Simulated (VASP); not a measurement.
C, 2 atoms in the cell. The structure is cubic, space group Fd-3m (No. 227). Conventional cell: a = 3.571 Å, b = 3.571 Å, c = 3.571 Å, α = 90.00°, β = 90.00°, γ = 90.00°. Within 2.1 Å of C (site symmetry -43m) lie 4 C at 1.55 Å. 

* Program: VASP 6.6.1
* Task: elastic constants
* Functional: PBE
* Potentials or basis: VASP PAW PBE potentials, release 64 (C)
* Cutoff: 600 eV
* k mesh: 12 × 12 × 12
* Occupations: gaussian, width 0.01 eV
* Spin: no spin polarisation
* Dipole correction: no
* Ions in elastic constants: relaxed
* Further INCAR settings: ALGO = Normal; EDIFF = 1e-08; IBRION = 6; POTIM = 0.015; NSW = 1; ISIF = 3

Potentials or basis: VASP PAW PBE potentials, release 64 (C).

Launch:

```bash
$ cat potpaw_PBE.64/C/POTCAR > POTCAR
$ mpirun -np 1 vasp_std > vasp.out
```

Hardware: 1 thread of Intel(R) Xeon(R) Platinum 8375C CPU @ 2.90GHz (Ice Lake), with other jobs on the host.

Q: How long does it take, and how much memory?

A: Run time: 2.4 min on 1 thread of Intel(R) Xeon(R) Platinum 8375C CPU @ 2.90GHz (Ice Lake) (shared host), peak memory 0.19 GiB. Counts: scf iterations 120, k points 72.
